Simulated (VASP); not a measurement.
# BaTiO3 (ha.eA) (Pm-3m) in VASP: single point with PBE

Aim: the single point of BaTiO3 (ha.eA) with PBE.

All numbers are computed with VASP 6.6.1; they aren't measurements. Logs are shortened: lines on timing, memory, paths and dates and some standing lists are left out, and cuts for length are marked.

## (1) The cell of the first run

The structure is cubic, space group Pm-3m (No. 221). Conventional cell: a = 4.019 Å, b = 4.019 Å, c = 4.019 Å, α = 90.00°, β = 90.00°, γ = 90.00°. Within 3.7 Å of Ba (site symmetry m-3m) lie 12 O at 2.84 Å and 8 Ti at 3.48 Å. O (site symmetry 4/mmm) has 2 Ti at 2.01 Å within 2.7 Å. Ti (site symmetry m-3m) has 6 O at 2.01 Å within 2.7 Å.

## (2) Single point, PBE

Contents of INCAR:

```
ALGO = Normal ; EDIFF = 1E-6
ENCUT = 600 ; GGA = PE
GGA_COMPAT = F ; ISIF = 2
ISMEAR = 0 ; LASPH = T
LCHARG = F ; LREAL = F
LWAVE = F ; NBANDS = 28
NELM = 120 ; PREC = Accurate
SIGMA = 0.1
```

Contents of KPOINTS:

```
k-points
0
Gamma
  4 4 4
```

Contents of POSCAR:

```
BaTiO3
1.0
    4.0194531619      0.0000000000      0.0000000000
    0.0000000000      4.0194531619      0.0000000000
    0.0000000000      0.0000000000      4.0194531619
Ba O Ti
1 3 1
Direct
    0.0000000000      0.0000000000      0.0000000000
    0.5000000000      0.5000000000      0.0000000000
    0.0000000000      0.5000000000      0.5000000000
    0.5000000000      0.0000000000      0.5000000000
    0.5000000000      0.5000000000      0.5000000000
```

Potentials or basis: VASP PAW PBE potentials, release 64 (Ba_sv, O, Ti_sv).

Run with:

```
cat potpaw_PBE.64/Ba_sv/POTCAR potpaw_PBE.64/O/POTCAR potpaw_PBE.64/Ti_sv/POTCAR > POTCAR
mpirun -np 1 vasp_std > vasp.out
```

OUTCAR:

```text
EDIFF = 1E-6
   ENCUT = 600
   GGA = PE
   ISIF = 2
   ISMEAR = 0
   LASPH = T
   LREAL = F
   NELM = 120
   PREC = Accurate

 ion  position               nearest neighbor table
   1  0.000  0.000  0.000-   2 2.84   3 2.84   4 2.84   3 2.84   4 2.84   2 2.84   3 2.84   3 2.84
                             2 2.84   4 2.84   4 2.84   2 2.84   5 3.48   5 3.48   5 3.48   5 3.48
   2  0.500  0.500  0.000-   5 2.01   5 2.01   1 2.84   1 2.84   1 2.84   1 2.84
   3  0.000  0.500  0.500-   5 2.01   5 2.01   1 2.84   1 2.84   1 2.84   1 2.84
   4  0.500  0.000  0.500-   5 2.01   5 2.01   1 2.84   1 2.84   1 2.84   1 2.84
   5  0.500  0.500  0.500-   2 2.01   3 2.01   4 2.01   2 2.01   4 2.01   3 2.01   1 3.48   1 3.48
                             1 3.48   1 3.48   1 3.48   1 3.48   1 3.48   1 3.48

  LATTYP: Found a simple cubic cell.
 ALAT       =     4.0194531619

  Lattice vectors:

 A1 = (   4.0194531619,   0.0000000000,   0.0000000000)
 A2 = (   0.0000000000,   4.0194531619,   0.0000000000)
 A3 = (   0.0000000000,   0.0000000000,   4.0194531619)

Analysis of symmetry for initial positions (statically):
=====================================================================
 Subroutine PRICEL returns:
 Original cell was already a primitive cell.

 Routine SETGRP: Setting up the symmetry group for a
 simple cubic supercell.

 Subroutine GETGRP returns: Found 48 space group operations
 (whereof 48 operations were pure point group operations)
 out of a pool of 48 trial point group operations.

The static configuration has the point symmetry O_h .

Analysis of symmetry for dynamics (positions and initial velocities):
=====================================================================
 Subroutine PRICEL returns:
 Original cell was already a primitive cell.

 Routine SETGRP: Setting up the symmetry group for a
 simple cubic supercell.

 Subroutine GETGRP returns: Found 48 space group operations
 (whereof 48 operations were pure point group operations)
 out of a pool of 48 trial point group operations.

The dynamic configuration has the point symmetry O_h .

 Subroutine INISYM returns: Found 48 space group operations
 (whereof 48 operations are pure point group operations),
 and found     1 'primitive' translations

----------------------------------------------------------------------------------------

                                     Primitive cell

  volume of cell :      64.9383

  direct lattice vectors                    reciprocal lattice vectors
     4.019453162  0.000000000  0.000000000     0.248790062  0.000000000  0.000000000
     0.000000000  4.019453162  0.000000000     0.000000000  0.248790062  0.000000000
     0.000000000  0.000000000  4.019453162     0.000000000  0.000000000  0.248790062

  length of vectors
     4.019453162  4.019453162  4.019453162     0.248790062  0.248790062  0.248790062

  position of ions in fractional coordinates (direct lattice)
     0.000000000  0.000000000  0.000000000
     0.500000000  0.500000000  0.000000000
     0.000000000  0.500000000  0.500000000
     0.500000000  0.000000000  0.500000000
     0.500000000  0.500000000  0.500000000

  ion indices of the primitive-cell ions
   primitive index   ion index
                 1           1
                 2           2
                 3           3
                 4           4
                 5           5

----------------------------------------------------------------------------------------

 KPOINTS: k-points

Automatic generation of k-mesh.
 Grid dimensions read from file:
 generate k-points for:    4    4    4

 Generating k-lattice:

  Cartesian coordinates                     Fractional coordinates (reciprocal lattice)
     0.062197515  0.000000000  0.000000000     0.250000000  0.000000000  0.000000000
     0.000000000  0.062197515  0.000000000     0.000000000  0.250000000  0.000000000
     0.000000000  0.000000000  0.062197515     0.000000000  0.000000000  0.250000000

  Length of vectors
     0.062197515  0.062197515  0.062197515

  Shift w.r.t. Gamma in fractional coordinates (k-lattice)
     0.000000000  0.000000000  0.000000000

 Subroutine IBZKPT returns following result:
 ===========================================

 Found     10 irreducible k-points:

 Following reciprocal coordinates:
            Coordinates               Weight
  0.000000  0.000000  0.000000      1.000000
  0.250000  0.000000  0.000000      6.000000
  0.500000  0.000000  0.000000      3.000000
  0.250000  0.250000  0.000000     12.000000
  0.500000  0.250000  0.000000     12.000000
  0.500000  0.500000  0.000000      3.000000
  0.250000  0.250000  0.250000      8.000000
  0.500000  0.250000  0.250000     12.000000
  0.500000  0.500000  0.250000      6.000000
  0.500000  0.500000  0.500000      1.000000
   k-points           NKPTS =     10   k-points in BZ     NKDIM =     10   number of bands    NBANDS=     28
   number of dos      NEDOS =    301   number of ions     NIONS =      5
   total plane-waves  NPLWV =  32768
   dimension x,y,z NGX =    32 NGY =   32 NGZ =   32
   dimension x,y,z NGXF=    64 NGYF=   64 NGZF=   64
   ions per type =               1   3   1
   NGX,Y,Z   is equivalent  to a cutoff of  13.24, 13.24, 13.24 a.u.
   NGXF,Y,Z  is equivalent  to a cutoff of  26.47, 26.47, 26.47 a.u.
 SYSTEM =  unknown system
   PREC   = accura    normal or accurate (medium, high low for compatibility)
   ISTART =      0    job   : 0-new  1-cont  2-samecut
   ICHARG =      2    charge: 1-file 2-atom 10-const
   ISPIN  =      1    spin polarized calculation?
   LNONCOLLINEAR =      F non collinear calculations
   LSORBIT =      F    spin-orbit coupling
   LASPH  =      T    aspherical Exc in radial PAW
   ENCUT  =  600.0 eV  44.10 Ry    6.64 a.u.   8.03  8.03  8.03*2*pi/ulx,y,z
   NELM   =    120;   NELMIN=  2; NELMDL= -5     # of ELM steps
   EDIFF  = 0.1E-05   stopping-criterion for ELM
   LREAL  =      F    real-space projection
   EDIFFG = 0.1E-04   stopping-criterion for IOM
   NSW    =      0    number of steps for IOM
   IBRION =     -1    ionic relax: 0-MD 1-quasi-New 2-CG
   NFREE  =      0    steps in history (QN), initial steepest desc. (CG)
   ISIF   =      2    stress and relaxation
   ISYM   =      2    0-nonsym 1-usesym 2-fastsym
   POTIM  = 0.5000    time-step for ionic-motion
   TEBEG  =    0.0;   TEEND  =   0.0 temperature during run
   PSTRESS=    0.0 pullay stress
   NELECT =      40.0000    total number of electrons
   NUPDOWN=      -1.0000    fix difference up-down
   EMIN   =  10.00;   EMAX   =-10.00  energy-range for DOS
   EFERMI =   0.00;   METHOD = LEGACY
   ISMEAR =     0;   SIGMA  =   0.10  broadening in eV -4-tet -1-fermi 0-gaus
   EFERMI_NEDOS =   21; number of points for ismear=-14 and -15
   IALGO  =     38    algorithm
   IMIX   =      4    mixing-type and parameters
     AMIX     =   0.40;   BMIX     =  1.00
     AMIX_MAG =   1.60;   BMIX_MAG =  1.00
  volume/ion in A,a.u.               =      12.99        87.65
  Fermi-wavevector in a.u.,A,eV,Ry     =   1.392925  2.632247 26.398584  1.940241
  Thomas-Fermi vector in A             =   2.516621
   LORBIT       =      0    0 simple, 1 ext, 2 COOP (PROOUT), +10 PAW based schemes
   GGA     = PE    functional components
   LHFCALC =     F    Hartree Fock is set to
   AEXX    =    0.0000 exact exchange contribution
   IVDW    =     0    specifies the selected vdW correction
   LEPSILON=     F    determine dielectric tensor
   LRPA    =     F    only Hartree local field effects (RPA)
 non-spin polarized calculation
 Gauss-broadening in eV      SIGMA  =   0.10
  energy-cutoff  :      600.00
  volume of cell :       64.94
 maximum number of plane-waves:      2178
   NGX = 17   NGY = 17   NGZ = 17

 number of electron      40.0000005 magnetization

 Free energy of the ion-electron system (eV)
  ---------------------------------------------------
  ext. energy  EPLUGINS =         0.00000000
  ---------------------------------------------------
  free energy    TOTEN  =       -39.97155058 eV

  energy without entropy =      -39.97155058  energy(sigma->0) =      -39.97155058

 E-fermi :   4.1910     XC(G=0): -11.1932

 val. band max:        3.7398053765   @ k =   0.5000   0.5000   0.5000
 cond. band min:       5.4411291161   @ k =   0.0000   0.0000   0.0000
 fundamental gap:      1.7013237396
 Fermi energy:         4.1910095127

 k-point     1 :       0.0000    0.0000    0.0000
  band No.  band energies     occupation
      1     -52.9767      2.00000
      2     -29.1800      2.00000
      3     -29.1800      2.00000
      4     -29.1800      2.00000
      5     -21.1056      2.00000
      6     -13.1250      2.00000
[... 20 lines left out ...]
     27       8.7743      0.00000
     28      10.9839      0.00000

 k-point     2 :       0.2500    0.0000    0.0000
  band No.  band energies     occupation
      1     -52.9763      2.00000
      2     -29.2045      2.00000
      3     -29.1791      2.00000
      4     -29.1791      2.00000
      5     -21.0506      2.00000
      6     -13.1872      2.00000
[... 20 lines left out ...]
     27       9.8753      0.00000
     28      12.0461      0.00000

 k-point     3 :       0.5000    0.0000    0.0000
  band No.  band energies     occupation
      1     -52.9758      2.00000
      2     -29.2287      2.00000
      3     -29.1781      2.00000
      4     -29.1781      2.00000
      5     -20.9941      2.00000
      6     -13.3302      2.00000
[... 20 lines left out ...]
     27      11.2668      0.00000
     28      11.8831      0.00000

 k-point     4 :       0.2500    0.2500    0.0000
  band No.  band energies     occupation
      1     -52.9758      2.00000
      2     -29.2036      2.00000
      3     -29.2029      2.00000
      4     -29.1782      2.00000
      5     -21.0049      2.00000
      6     -13.0821      2.00000
[... 144 lines left out ...]
     27      11.9394      0.00000
     28      11.9877      0.00000

 k-point     9 :       0.5000    0.5000    0.2500
  band No.  band energies     occupation
      1     -52.9744      2.00000
      2     -29.2245      2.00000
      3     -29.2245      2.00000
      4     -29.2000      2.00000
      5     -20.8904      2.00000
      6     -12.5037      2.00000
[... 20 lines left out ...]
     27      11.7184      0.00000
     28      11.7184      0.00000

 k-point    10 :       0.5000    0.5000    0.5000
  band No.  band energies     occupation
      1     -52.9739      2.00000
      2     -29.2234      2.00000
      3     -29.2234      2.00000
      4     -29.2234      2.00000
      5     -20.8588      2.00000
      6     -12.2274      2.00000
[... 20 lines left out ...]
     27      11.2566      0.00000
     28      11.2566      0.00000

------------------------ aborting loop because EDIFF is reached ----------------------------------------

  FORCE on cell =-STRESS in cart. coord.  units (eV):
  Direction    XX          YY          ZZ          XY          YZ          ZX
  --------------------------------------------------------------------------------------
  -------------------------------------------------------------------------------------
  Total        0.6337819      0.6337819      0.6337819     -0.0000000      0.0000000      0.0000000
  in kB       15.6368577     15.6368577     15.6368577     -0.0000000      0.0000000      0.0000000
  external PRESSURE =      15.6368577 kB  Pullay stress =       0.0000000 kB

 VOLUME and BASIS-vectors are now :
 -----------------------------------------------------------------------------
  energy-cutoff  :      600.00
  volume of cell :       64.94
      direct lattice vectors                 reciprocal lattice vectors
     4.019453162  0.000000000  0.000000000     0.248790062  0.000000000  0.000000000
     0.000000000  4.019453162  0.000000000     0.000000000  0.248790062  0.000000000
     0.000000000  0.000000000  4.019453162     0.000000000  0.000000000  0.248790062

 POSITION                                       TOTAL-FORCE (eV/Angst)
 -----------------------------------------------------------------------------------
      0.00000      0.00000      0.00000         0.000000      0.000000      0.000000
      2.00973      2.00973      0.00000         0.000000      0.000000      0.000000
      0.00000      2.00973      2.00973         0.000000      0.000000      0.000000
      2.00973      0.00000      2.00973         0.000000      0.000000      0.000000
      2.00973      2.00973      2.00973         0.000000      0.000000      0.000000
 -----------------------------------------------------------------------------------
    total drift:                                0.000000     -0.000000     -0.000000

  FREE ENERGIE OF THE ION-ELECTRON SYSTEM (eV)
  ---------------------------------------------------
  free  energy   TOTEN  =       -39.9715505791 eV

  energy  without entropy=      -39.9715505791  energy(sigma->0) =      -39.97155058
```

Wall time 20 s (1 thread of Intel Xeon 6975P-C, shared host); peak memory 0.19 GiB.

Results:

```yaml
Free_energy: -39.9716 eV
Pressure: 1.6 GPa
Band_gap_on_the_k_mesh: 1.70 eV, indirect (least direct gap 1.86 eV)
```

Caveat: spin-orbit coupling is left out, which moves the levels of the heavy elements. A k mesh can miss the band edges.
